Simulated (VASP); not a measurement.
# MgAl35N36 (a cell with a defect) in VASP: a series of runs

Runs on MgAl35N36 (a cell with a defect). Level: PBE. Tasks: relaxation of the atoms, single point.

Program: VASP 6.6.1. These are calculated values, not measurements. Logs are shortened: lines on timing, memory, paths and dates and some standing lists are left out, and cuts for length are marked.

## 1. The cell of the first run

The cell holds a defect, 72 atoms: a = 9.389 Å, b = 9.389 Å, c = 10.035 Å, α = 90.00°, β = 90.00°, γ = 120.00°.

## 2. Relaxation of the atoms, PBE, collinear spin

Input file INCAR:

```
ALGO = Normal ; EDIFF = 1E-7
EDIFFG = -0.03 ; ENCUT = 520
GGA = PE ; GGA_COMPAT = False
IBRION = 2 ; ISIF = 2
ISMEAR = 0 ; ISPIN = 2
LASPH = True ; LCHARG = False
LORBIT = 11 ; LREAL = Auto
LWAVE = False ; MAGMOM = 0.014 0.014 0.014 0.014 0.014 0.014 0.014 0.014 0.014 0.014 0.014 0.014 0.014 0.014 0.014 0.014 0.014 0.014 0.014 0.014 0.014 0.014 0.014 0.014 0.014 0.014 0.014 0.014 0.014 0.014 0.014 0.014 0.014 0.014 0.014 0.014 0.014 0.014 0.014 0.014 0.014 0.014 0.014 0.014 0.014 0.014 0.014 0.014 0.014 0.014 0.014 0.014 0.014 0.014 0.014 0.014 0.014 0.014 0.014 0.014 0.014 0.014 0.014 0.014 0.014 0.014 0.014 0.014 0.014 0.014 0.014 0.014
NCORE = 4 ; NELM = 200
NELMIN = 4 ; NSW = 100
NUPDOWN = 1.0 ; PREC = Accurate
SIGMA = 0.01
```

Input file KPOINTS:

```
Automatic mesh
0
Gamma
  1 1 1
  0.25 0.25 0.25
```

Input file POSCAR:

```
MgAl35N36
1.0
    9.3892708700      0.0000000900      0.0000000000
   -4.6946355100      8.1313470500      0.0000000000
    0.0000000000      0.0000000000     10.0348065900
Al N Mg
35 36 1
Direct
    0.2222222200      0.1111111100      0.2496176900
    0.1111111100      0.2222222200      0.4996176900
    0.2222222200      0.1111111100      0.7496176900
    0.1111111100      0.2222222200      0.9996176900
    0.2222222200      0.4444444400      0.2496176900
    0.1111111100      0.5555555600      0.4996176900
    0.2222222200      0.4444444400      0.7496176900
    0.1111111100      0.5555555600      0.9996176900
    0.2222222200      0.7777777800      0.2496176900
    0.1111111100      0.8888888900      0.4996176900
    0.2222222200      0.7777777800      0.7496176900
    0.1111111100      0.8888888900      0.9996176900
    0.5555555600      0.1111111100      0.2496176900
    0.4444444400      0.2222222200      0.4996176900
    0.5555555600      0.1111111100      0.7496176900
    0.4444444400      0.2222222200      0.9996176900
    0.5555555600      0.4444444400      0.2496176900
    0.5555555600      0.4444444400      0.7496176900
    0.4444444400      0.5555555600      0.9996176900
    0.5555555600      0.7777777800      0.2496176900
    0.4444444400      0.8888888900      0.4996176900
    0.5555555600      0.7777777800      0.7496176900
    0.4444444400      0.8888888900      0.9996176900
    0.8888888900      0.1111111100      0.2496176900
    0.7777777800      0.2222222200      0.4996176900
    0.8888888900      0.1111111100      0.7496176900
    0.7777777800      0.2222222200      0.9996176900
    0.8888888900      0.4444444400      0.2496176900
    0.7777777800      0.5555555600      0.4996176900
    0.8888888900      0.4444444400      0.7496176900
    0.7777777800      0.5555555600      0.9996176900
    0.8888888900      0.7777777800      0.2496176900
    0.7777777800      0.8888888900      0.4996176900
    0.8888888900      0.7777777800      0.7496176900
    0.7777777800      0.8888888900      0.9996176900
    0.2222222200      0.1111111100      0.4403823100
    0.1111111100      0.2222222200      0.1903823100
    0.2222222200      0.1111111100      0.9403823100
    0.1111111100      0.2222222200      0.6903823100
    0.2222222200      0.4444444400      0.4403823100
    0.1111111100      0.5555555600      0.1903823100
    0.2222222200      0.4444444400      0.9403823100
    0.1111111100      0.5555555600      0.6903823100
    0.2222222200      0.7777777800      0.4403823100
    0.1111111100      0.8888888900      0.1903823100
    0.2222222200      0.7777777800      0.9403823100
    0.1111111100      0.8888888900      0.6903823100
    0.5555555600      0.1111111100      0.4403823100
    0.4444444400      0.2222222200      0.1903823100
    0.5555555600      0.1111111100      0.9403823100
    0.4444444400      0.2222222200      0.6903823100
    0.5555555600      0.4444444400      0.4403823100
    0.4444444400      0.5555555600      0.1903823100
    0.5555555600      0.4444444400      0.9403823100
    0.4444444400      0.5555555600      0.6903823100
    0.5555555600      0.7777777800      0.4403823100
    0.4444444400      0.8888888900      0.1903823100
    0.5555555600      0.7777777800      0.9403823100
    0.4444444400      0.8888888900      0.6903823100
    0.8888888900      0.1111111100      0.4403823100
    0.7777777800      0.2222222200      0.1903823100
    0.8888888900      0.1111111100      0.9403823100
    0.7777777800      0.2222222200      0.6903823100
    0.8888888900      0.4444444400      0.4403823100
    0.7777777800      0.5555555600      0.1903823100
    0.8888888900      0.4444444400      0.9403823100
    0.7777777800      0.5555555600      0.6903823100
    0.8888888900      0.7777777800      0.4403823100
    0.7777777800      0.8888888900      0.1903823100
    0.8888888900      0.7777777800      0.9403823100
    0.7777777800      0.8888888900      0.6903823100
    0.4444444400      0.5555555600      0.4996176900
```

Potentials or basis: VASP PAW PBE potentials, release 64 (Al, N, Mg).

Command:

```
> cat potpaw_PBE.64/Al/POTCAR potpaw_PBE.64/N/POTCAR potpaw_PBE.64/Mg/POTCAR > POTCAR
> mpirun -np 8 vasp_std > vasp.out
```

OUTCAR:

```text
EDIFF = 1E-7
   EDIFFG = -0.03
   ENCUT = 520
   GGA = PE
   IBRION = 2
   ISIF = 2
   ISMEAR = 0
   ISPIN = 2
   LASPH = True
   LORBIT = 11
   LREAL = Auto
   NELM = 200
   NELMIN = 4
   NSW = 100
   NUPDOWN = 1.0
   PREC = Accurate

 ion  position               nearest neighbor table
   1  0.222  0.111  0.250-  37 1.90  45 1.90  49 1.90  36 1.91   2 3.09   4 3.09  10 3.09  12 3.09
                            14 3.09  16 3.09   5 3.13   9 3.13  24 3.13  32 3.13  17 3.13  13 3.13
   2  0.111  0.222  0.500-  36 1.90  40 1.90  60 1.90  39 1.91   1 3.09   3 3.09   5 3.09   7 3.09
                            24 3.09  26 3.09  10 3.13  14 3.13  25 3.13  33 3.13  72 3.13   6 3.13
   3  0.222  0.111  0.750-  39 1.90  47 1.90  51 1.90  38 1.91   2 3.09   4 3.09  10 3.09  12 3.09
                            14 3.09  16 3.09   7 3.13  11 3.13  26 3.13  34 3.13  18 3.13  15 3.13
   4  0.111  0.222  1.000-  38 1.90  42 1.90  62 1.90  37 1.91   1 3.09   3 3.09   5 3.09   7 3.09
                            24 3.09  26 3.09  12 3.13  16 3.13  27 3.13  35 3.13  19 3.13   8 3.13
   5  0.222  0.444  0.250-  37 1.90  53 1.90  41 1.90  40 1.91   2 3.09   4 3.09  19 3.09  72 3.09
                             6 3.09   8 3.09   1 3.13  28 3.13  24 3.13   9 3.13  17 3.13  20 3.13
   6  0.111  0.556  0.500-  44 1.90  64 1.90  40 1.90  43 1.91   9 3.09  11 3.09  28 3.09  30 3.09
                             5 3.09   7 3.09  10 3.13  72 3.13  29 3.13  21 3.13  25 3.13   2 3.13
   7  0.222  0.444  0.750-  39 1.90  55 1.90  43 1.90  42 1.91   2 3.09   4 3.09  19 3.09  72 3.09
                             6 3.09   8 3.09   3 3.13  30 3.13  26 3.13  11 3.13  18 3.13  22 3.13
   8  0.111  0.556  1.000-  46 1.90  66 1.90  42 1.90  41 1.91   9 3.09  11 3.09  28 3.09  30 3.09
                             5 3.09   7 3.09  12 3.13  19 3.13  31 3.13  23 3.13  27 3.13   4 3.13
   9  0.222  0.778  0.250-  45 1.90  41 1.90  57 1.90  44 1.91  10 3.09  12 3.09   6 3.09   8 3.09
[... 87 lines left out ...]
  70  0.889  0.778  0.940-  35 1.90  31 1.90  12 1.90  34 1.91
  71  0.778  0.889  0.690-  34 1.90  26 1.90  22 1.90  33 1.91
  72  0.444  0.556  0.500-  56 1.90  40 1.90  52 1.90  55 1.91  20 3.09  22 3.09   5 3.09   7 3.09
                            17 3.09  18 3.09  21 3.13   6 3.13   2 3.13  33 3.13  14 3.13  29 3.13

  LATTYP: Found a hexagonal cell.
 ALAT       =     9.3892708700
 C/A-ratio  =     1.0687524866

  Lattice vectors:

 A1 = (   9.3892708700,   0.0000000900,   0.0000000000)
 A2 = (  -4.6946355100,   8.1313470500,   0.0000000000)
 A3 = (   0.0000000000,   0.0000000000,  10.0348065900)

Analysis of symmetry for initial positions (statically):
=====================================================================
 Subroutine PRICEL returns:
 Original cell was already a primitive cell.

 Routine SETGRP: Setting up the symmetry group for a
 hexagonal supercell.

 Subroutine GETGRP returns: Found  6 space group operations
 (whereof  2 operations were pure point group operations)
 out of a pool of 24 trial point group operations.

The static configuration has the point symmetry C_1h.
 The point group associated with its full space group is C_3v.

Analysis of symmetry for dynamics (positions and initial velocities):
=====================================================================
 Subroutine PRICEL returns:
 Original cell was already a primitive cell.

 Routine SETGRP: Setting up the symmetry group for a
 hexagonal supercell.

 Subroutine GETGRP returns: Found  6 space group operations
 (whereof  2 operations were pure point group operations)
 out of a pool of 24 trial point group operations.

The dynamic configuration has the point symmetry C_1h.
 The point group associated with its full space group is C_3v.

Analysis of structural, dynamic, and magnetic symmetry:
=====================================================================
 Subroutine PRICEL returns:
 Original cell was already a primitive cell.

 Routine SETGRP: Setting up the symmetry group for a
 hexagonal supercell.

 Subroutine GETGRP returns: Found  6 space group operations
[... 253 lines left out ...]
 Gauss-broadening in eV      SIGMA  =   0.01
  energy-cutoff  :      520.00
  volume of cell :      766.13
 maximum number of plane-waves:     20622
 NGX is ok and might be reduce to    70

--------------------------------------- Ionic step        1  -------------------------------------------

 number of electron     286.9999968 magnetization       1.0000000

 Free energy of the ion-electron system (eV)
  ---------------------------------------------------
  ext. energy  EPLUGINS =         0.00000000
  ---------------------------------------------------
  free energy    TOTEN  =      -530.79262200 eV

  energy without entropy =     -530.79100494  energy(sigma->0) =     -530.79181347

------------------------ aborting loop because EDIFF is reached ----------------------------------------

  FORCE on cell =-STRESS in cart. coord.  units (eV):
  Direction    XX          YY          ZZ          XY          YZ          ZX
  --------------------------------------------------------------------------------------
  -------------------------------------------------------------------------------------
  Total        4.4426486      4.4426486      5.2485980      0.0000000     -0.0000000     -0.0000000
  in kB        9.2907157      9.2907157     10.9761623      0.0000000     -0.0000000     -0.0000000
  external PRESSURE =       9.8525312 kB  Pullay stress =       0.0000000 kB
[... 299 lines left out ...]
  FREE ENERGIE OF THE ION-ELECTRON SYSTEM (eV)
  ---------------------------------------------------
  free  energy   TOTEN  =      -531.3800545742 eV

  energy  without entropy=     -531.3798045120  energy(sigma->0) =     -531.37992954

[... ionic steps 4 to 7 ...]

--------------------------------------- Ionic step        8  -------------------------------------------

 number of electron     286.9999983 magnetization       1.0000000

------------------------ aborting loop because EDIFF is reached ----------------------------------------
[... 207 lines left out ...]
--------------------------------------- Ionic step       10  -------------------------------------------

 number of electron     286.9999984 magnetization       1.0000000

 Free energy of the ion-electron system (eV)
  ---------------------------------------------------
  ext. energy  EPLUGINS =         0.00000000
  ---------------------------------------------------
  free energy    TOTEN  =      -531.47868054 eV

  energy without entropy =     -531.47846094  energy(sigma->0) =     -531.47857074

 E-fermi :   5.8333     XC(G=0): -10.8207

 val. band max:        5.8152592148   @ k =   0.2500   0.2500   0.2500
 cond. band min:       5.8512933429   @ k =   0.2500   0.2500   0.2500
 fundamental gap:      0.0360341281
 Fermi energy:         5.7487291325

 spin component 1

 k-point     1 :       0.2500    0.2500    0.2500
  band No.  band energies     occupation
      1      -8.9151      1.00000
      2      -8.6116      1.00000
      3      -8.5924      1.00000
      4      -8.4612      1.00000
      5      -8.2033      1.00000
      6      -8.1409      1.00000
[... 147 lines left out ...]
    154      11.8500      0.00000
    155      11.8874      0.00000
 Fermi energy:         5.8332762789

 spin component 2

 k-point     1 :       0.2500    0.2500    0.2500
  band No.  band energies     occupation
      1      -8.8937      1.00000
      2      -8.5980      1.00000
      3      -8.5540      1.00000
      4      -8.4403      1.00000
      5      -8.1881      1.00000
      6      -8.1004      1.00000
[... 147 lines left out ...]
    154      11.8624      0.00000
    155      11.8962      0.00000
 [bands above 155 left out]

------------------------ aborting loop because EDIFF is reached ----------------------------------------

  FORCE on cell =-STRESS in cart. coord.  units (eV):
  Direction    XX          YY          ZZ          XY          YZ          ZX
  --------------------------------------------------------------------------------------
  -------------------------------------------------------------------------------------
  Total        5.3582362      5.3582362      4.5922622      0.0000000     -0.0000000      0.0000000
  in kB       11.2054437     11.2054437      9.6035961      0.0000000     -0.0000000      0.0000000
  external PRESSURE =      10.6714945 kB  Pullay stress =       0.0000000 kB
[... 87 lines left out ...]
  FREE ENERGIE OF THE ION-ELECTRON SYSTEM (eV)
  ---------------------------------------------------
  free  energy   TOTEN  =      -531.4786805400 eV

  energy  without entropy=     -531.4784609352  energy(sigma->0) =     -531.47857074

 reached required accuracy - stopping structural energy minimisation

 total charge

# of ion       s       p       d       tot
------------------------------------------
    1        0.368   0.431   0.000   0.798
    2        0.370   0.439   0.000   0.810
    3        0.368   0.432   0.000   0.800
    4        0.369   0.433   0.000   0.802
    5        0.368   0.432   0.000   0.800
    6        0.370   0.439   0.000   0.810
[... 64 lines left out ...]
   71        1.224   2.622   0.000   3.846
   72        0.192   0.205   0.072   0.470
--------------------------------------------------
tot         57.202 109.641   0.072 166.915

 magnetization (x)

# of ion       s       p       d       tot
------------------------------------------
    1       -0.000  -0.000   0.000  -0.000
    2       -0.000  -0.000   0.000  -0.001
    3       -0.000   0.000   0.000   0.000
    4       -0.000   0.000   0.000   0.000
    5       -0.000   0.001   0.000   0.001
    6       -0.000  -0.000   0.000  -0.001
[... 64 lines left out ...]
   71        0.000   0.005   0.000   0.005
   72       -0.001   0.009   0.005   0.013
--------------------------------------------------
tot          0.005   0.699   0.005   0.709
```

It took 24 min on 8 MPI ranks of Intel Xeon Platinum 8259CL at 2.50GHz (Skylake/Cascade Lake), shared host; peak memory 0.31 GiB.

What came out:

```yaml
Free_energy: -531.4787 eV
Energy_gained_by_relaxing: 9.5 meV/atom
Ionic_steps: 10
Pressure_after_relaxing: 1.1 GPa
Largest_force_after_relaxing: 0.024 eV/Å
Net_moment: 1.00 μB per cell
Site_moments: Al -0.00, +0.00 (each value once); N +0.01, +0.00, +0.07, +0.04, +0.02, +0.18 (each value once); Mg +0.01 μB
Valence_electrons_inside_the_program's_atomic_spheres: Al 0.80, 0.81, 0.79 (each value once); N 3.84, 3.85, 3.83, 3.80 (each value once); Mg 0.47
```

Forces in eV/Å, atoms in the order of the input:
```
Al   0.000  0.006  0.004
Al  -0.002  0.011  0.000
Al   0.000  0.007 -0.010
Al  -0.004  0.000 -0.004
Al   0.005  0.003  0.001
Al   0.009 -0.007  0.000
Al   0.001  0.000  0.008
Al  -0.002 -0.003 -0.004
Al   0.005 -0.003  0.004
Al   0.000  0.000 -0.009
Al   0.006 -0.004 -0.010
Al   0.000  0.000 -0.005
Al  -0.001 -0.001 -0.002
Al   0.002  0.011  0.000
Al  -0.003 -0.002 -0.002
Al   0.004  0.000 -0.004
Al  -0.005  0.003  0.001
Al  -0.001  0.000  0.008
Al   0.000  0.000  0.024
Al   0.000 -0.006  0.001
Al   0.011 -0.004  0.000
Al   0.000 -0.001  0.008
Al   0.002  0.003 -0.004
Al   0.001 -0.001 -0.002
Al   0.000  0.000 -0.011
Al   0.003 -0.002 -0.002
Al   0.000  0.000 -0.011
Al   0.000  0.002 -0.002
Al  -0.009 -0.007  0.000
Al   0.000  0.003 -0.002
Al   0.002 -0.003 -0.004
Al  -0.005 -0.003  0.004
Al  -0.011 -0.004  0.000
Al  -0.006 -0.004 -0.010
Al  -0.002  0.003 -0.004
N    0.000  0.002  0.004
N    0.004  0.001  0.003
N    0.000 -0.010 -0.002
N    0.001  0.006 -0.001
N    0.003  0.002  0.000
N    0.002  0.003  0.003
N    0.013  0.007  0.005
N    0.006 -0.002 -0.001
N    0.001 -0.001  0.004
N    0.000  0.000 -0.003
N   -0.008  0.005 -0.002
N    0.000  0.000 -0.013
N   -0.003 -0.002  0.005
N   -0.004  0.001  0.003
N    0.001  0.000  0.002
N   -0.001  0.006 -0.001
N   -0.003  0.002  0.000
N    0.000  0.000  0.022
N   -0.013  0.007  0.005
N    0.000  0.000  0.009
N    0.000 -0.004  0.000
N   -0.001 -0.003  0.003
N    0.000 -0.015  0.005
N    0.004 -0.004 -0.001
N    0.003 -0.002  0.005
N    0.000  0.000  0.007
N   -0.001  0.000  0.002
N    0.000  0.000 -0.024
N    0.000  0.003  0.005
N   -0.002  0.003  0.003
N    0.000 -0.001  0.002
N   -0.006 -0.002 -0.001
N   -0.001 -0.001  0.004
N    0.001 -0.003  0.003
N    0.008  0.005 -0.002
N   -0.004 -0.004 -0.001
Mg   0.000  0.000 -0.014
```

Stress tensor (GPa, compression positive):
```
1.12 0.00 0.00
0.00 1.12 0.00
0.00 0.00 0.96
```

The path:
| step | energy change (eV) | largest force (eV/Å) | pressure (GPa) |
| --- | --- | --- | --- |
| 1 | 0.0000 | 2.7231 | 0.99 |
| 2 | -0.5539 | 0.7333 | 1.11 |
| 3 | -0.5874 | 0.5037 | 1.04 |
| 4 | -0.6691 | 0.1515 | 1.05 |
| 5 | -0.6691 | 0.1511 | 1.05 |
| 6 | -0.6826 | 0.0680 | 1.06 |
| 7 | -0.6828 | 0.0691 | 1.06 |
| 8 | -0.6853 | 0.0415 | 1.07 |
| 9 | -0.6853 | 0.0416 | 1.07 |
| 10 | -0.6861 | 0.0242 | 1.07 |

Final structure:
```xyz
72
Lattice="9.3893 0.0000 0.0000 -4.6946 8.1313 0.0000 0.0000 0.0000 10.0348" Properties=species:S:1:pos:R:3 pbc="T T T"
Al    1.5649    0.9030    2.5062
Al   -0.0089    1.8007    5.0119
Al    1.5649    0.9016    7.5214
Al   -0.0003    1.7978   10.0307
Al   -0.0129    3.6065    2.5046
Al   -1.5747    4.5129    5.0119
Al   -0.0199    3.6025    7.5294
Al   -1.5730    4.5217   10.0307
Al   -1.5653    6.3246    2.5062
Al   -3.1298    7.2279    5.0125
Al   -1.5665    6.3253    7.5214
Al   -3.1298    7.2279   10.0331
Al    4.6950    0.9037    2.5095
Al    3.1386    1.8007    5.0119
Al    4.6965    0.9045    7.5217
Al    3.1301    1.7978   10.0307
Al    3.1427    3.6065    2.5046
Al    3.1496    3.6025    7.5294
Al    1.5649    4.5174   10.0281
Al    1.5649    6.3393    2.5046
Al   -0.0010    7.2387    5.0119
Al    1.5649    6.3473    7.5294
Al   -0.0078    7.2328   10.0307
Al    7.8240    0.9037    2.5095
Al    6.2595    1.8070    5.0087
Al    7.8226    0.9045    7.5217
Al    6.2595    1.8070   10.0348
Al    6.2595    3.6135    2.5095
Al    4.7045    4.5129    5.0119
Al    6.2595    3.6118    7.5217
Al    4.7028    4.5217   10.0307
Al    4.6951    6.3246    2.5062
Al    3.1307    7.2387    5.0119
Al    4.6963    6.3253    7.5214
Al    3.1375    7.2328   10.0307
N     1.5649    0.9021    4.4200
N     0.0008    1.7988    1.8999
N     1.5649    0.9014    9.4323
N    -0.0009    1.8027    6.9310
N    -0.1107    3.5500    4.3857
N    -1.5715    4.5222    1.8999
N    -0.0068    3.6100    9.4508
N    -1.5690    4.5188    6.9310
N    -1.5661    6.3251    4.4200
N    -3.1298    7.2279    1.9086
N    -1.5667    6.3254    9.4323
N    -3.1298    7.2279    6.9261
N     4.6943    0.9033    4.4169
N     3.1289    1.7988    1.8999
N     4.6967    0.9047    9.4318
N     3.1307    1.8027    6.9310
N     3.2405    3.5500    4.3857
N     1.5649    4.5174    1.9194
N     3.1366    3.6100    9.4508
N     1.5649    4.5174    7.0802
N     1.5649    6.4522    4.3857
N    -0.0075    7.2312    1.8999
N     1.5649    6.3323    9.4508
N    -0.0033    7.2308    6.9310
N     7.8247    0.9033    4.4169
N     6.2595    1.8070    1.9096
N     7.8224    0.9047    9.4318
N     6.2595    1.8070    6.9253
N     6.2595    3.6143    4.4169
N     4.7013    4.5222    1.8999
N     6.2595    3.6116    9.4318
N     4.6988    4.5188    6.9310
N     4.6958    6.3251    4.4200
N     3.1372    7.2312    1.8999
N     4.6964    6.3254    9.4323
N     3.1330    7.2308    6.9310
Mg    1.5649    4.5174    4.9727
```

Caveat: the k points lie up to 0.77 Å⁻¹ apart; the total moment is fixed, so each spin has its own Fermi level and the state may be an excited one.

[end of part 1 of 3]
